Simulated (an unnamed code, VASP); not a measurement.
One calculation of Si2Mo, two programs

```
Si Mo
1.0
    -1.56673    1.48327    4.01758
     1.48240   -1.46216    3.97457
     1.63828    1.53371   -4.00897
Si Mo
2 1
Direct
  0.24793 0.33868 0.92904
  0.70575 0.68663 0.05256
  0.04633 0.97469 0.01840
```

Change from the starting cell: all atoms moved at random, sigma 0.1 Å a component, cell strained at random, sigma 0.03.

Alike in both runs: task single point; functional PBEsol; k mesh 14 × 14 × 14; occupations gaussian, width 0.15 eV; no spin polarisation.

|  | VASP | unnamed code |
| --- | --- | --- |
| version | VASP 6.6.1 | unnamed code |
| potentials or method | VASP PAW PBE potentials, release 64 (Si, Mo_sv) | scalar-relativistic, plane waves, PAW |
| plane-wave cutoff (eV) | 520 | 420 |
| valence electrons in the cell | 22 | 22 |

|  | VASP | unnamed code | unnamed code less VASP |
| --- | --- | --- | --- |
| gap on the k mesh at the Fermi level (eV) | none | none | - |
| pressure (GPa) | 23.8 | 23.3 | -0.53 |
| traceless stress, the component that is largest in VASP (GPa) | -14.29 | -14.22 | +0.072 |
| rms of the force components (eV/Å) | 2.002 | 1.990 | -0.0123 |

VASP's potentials were made for PBE, not for PBEsol. Atom by atom the forces differ by 0.016 eV/Å (rms over components). A gap of «none» marks a metal or a gap that the smearing closes. With one functional, cell and mesh, what is left measures potentials, basis and numerics.

Run times:

- unnamed code: 65 s of wall time on 1 thread of an Arm Neoverse V2, started by `dft run input.yaml --threads 1 --pin off --max-ram 2560MiB --backend cpu --events-out ev --progress --plain --runs-dir out`.

Each run was timed once on a shared host, so it is rough. A run may also have computed things that aren't shown. The unnamed code was a development build.
